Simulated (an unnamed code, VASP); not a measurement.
## One calculation of CaO, two programs

Contents of INCAR:

```
PREC = Accurate
ENCUT = 600
EDIFF = 1E-6
ISMEAR = 0
SIGMA = 0.1
LREAL = False
LASPH = True
NELM = 120
ALGO = Normal
ISIF = 2
LWAVE = False
LCHARG = True
GGA = PE
LELF = True
LVHAR = True
NBANDS = 15
GGA_COMPAT = False
```

File KPOINTS:

```
regular mesh
0
Gamma
  6 6 6
```

File POSCAR:

```
CaO
1.0
    0.0000000000      2.3900000000      2.3900000000
    2.3900000000      0.0000000000      2.3900000000
    2.3900000000      2.3900000000      0.0000000000
Ca O
1 1
Direct
    0.0000000000      0.0000000000      0.0000000000
    0.5000000000      0.5000000000      0.5000000000
```

Input for the unnamed code:

```yaml
crystal:
  lattice:
    - [0.0, 2.39, 2.39]
    - [2.39, 0.0, 2.39]
    - [2.39, 2.39, 0.0]
  atoms:
    - { symbol: Ca, position: [0.0, 0.0, 0.0] }
    - { symbol: O, position: [0.5, 0.5, 0.5] }
basis:
  ecutwfc: 420
kpoints:
  mp_grid: { grid: [6, 6, 6] }
hamiltonian:
  xc: pbe
  pseudopotentials: { kind: paw, paw: { folder: soft_1 } }
scf:
  occupations: { method: gaussian, width: 0.1 }
output:
  forces: true
  stress: true
  eigenvalues: true
```

Alike in both runs: task single point; functional PBE; k mesh 6 × 6 × 6; occupations gaussian, width 0.1 eV; no spin polarisation.

|  | VASP | unnamed code |
| --- | --- | --- |
| version | VASP 6.6.1 | unnamed code |
| potentials or method | VASP PAW PBE potentials, release 64 (Ca_sv, O) | scalar-relativistic, plane waves, PAW |
| plane-wave cutoff (eV) | 600 | 420 |
| valence electrons in the cell | 16 | 16 |

VASP gave:

- gap on the k mesh at the Fermi level (eV): 3.63
- least direct gap on the mesh (eV): 4.00
- pressure (GPa): 4.1

**Question.** Which values does the unnamed code return?

**Answer.** gap on the k mesh at the Fermi level (eV): 3.65; least direct gap on the mesh (eV): 4.02; pressure (GPa): 3.6.

Run times:

- unnamed code: 0.42 s of wall time on 4 threads of an Arm Neoverse V1, started by `dft run input.yaml --threads 4 --pin off --max-ram 12288MiB --backend cpu --events-out ev --progress --plain --runs-dir out`.

Each run was timed once on a host shared with other jobs, which can slow it. A run may also have computed things that aren't shown. The unnamed code was a development build.
